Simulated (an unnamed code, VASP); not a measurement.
## One calculation of Sc, two programs

```
Sc
1.0
    -1.91721    1.91721    1.71760
     1.91721   -1.91721    1.71760
     1.91721    1.91721   -1.71760
Sc
1
Cartesian
  0.0000 0.0000 0.0000
```

Alike in both runs: task relaxation of cell and atoms; functional PBE; dispersion D4; k mesh 10 × 10 × 10; occupations fermi-dirac, width 0.05 eV; no spin polarisation.

|  | VASP | unnamed code |
| --- | --- | --- |
| version | VASP 6.6.1 | unnamed code |
| potentials or method | VASP PAW PBE potentials, release 64 (Sc_sv) | unnamed-code PAW |
| plane-wave cutoff (eV) | 600 | 420 |
| valence electrons in the cell | 11 | 11 |

|  | VASP | unnamed code | unnamed code less VASP |
| --- | --- | --- | --- |
| gap on the k mesh at the Fermi level, each at its own relaxed structure (eV) | none | none | - |
| relaxed volume (Å³/atom) | 24.13 | 24.10 | -0.029 |
| relaxed length of the cell vector where the two differ most in proportion (Å) | 3.153 | 3.152 | -0.0012 |

A gap of «none» marks a metal or a gap that the smearing closes.

Noted on the unnamed code's run: the plane-wave basis is chosen anew once the cell has moved, so the energies of steps on either side of that aren't comparable.

How long it took:

|  | VASP | unnamed code |
| --- | --- | --- |
| wall time | not given | 5.7 s |
| run on | 1 core | 2 threads |
| processor | Intel Xeon 6975P-C (Granite Rapids) | Arm Neoverse V2 |
| launch command | `mpirun -np 1 vasp_std > vasp.out` | `dft run input.yaml --threads 2 --pin off --max-ram 5632MiB --backend cpu --events-out ev --progress --plain --runs-dir out` |

Each time is that of a single run on a shared host, so it is rough. The unnamed code's time covers its whole relaxation, of 8 steps. The unnamed code was a development build.
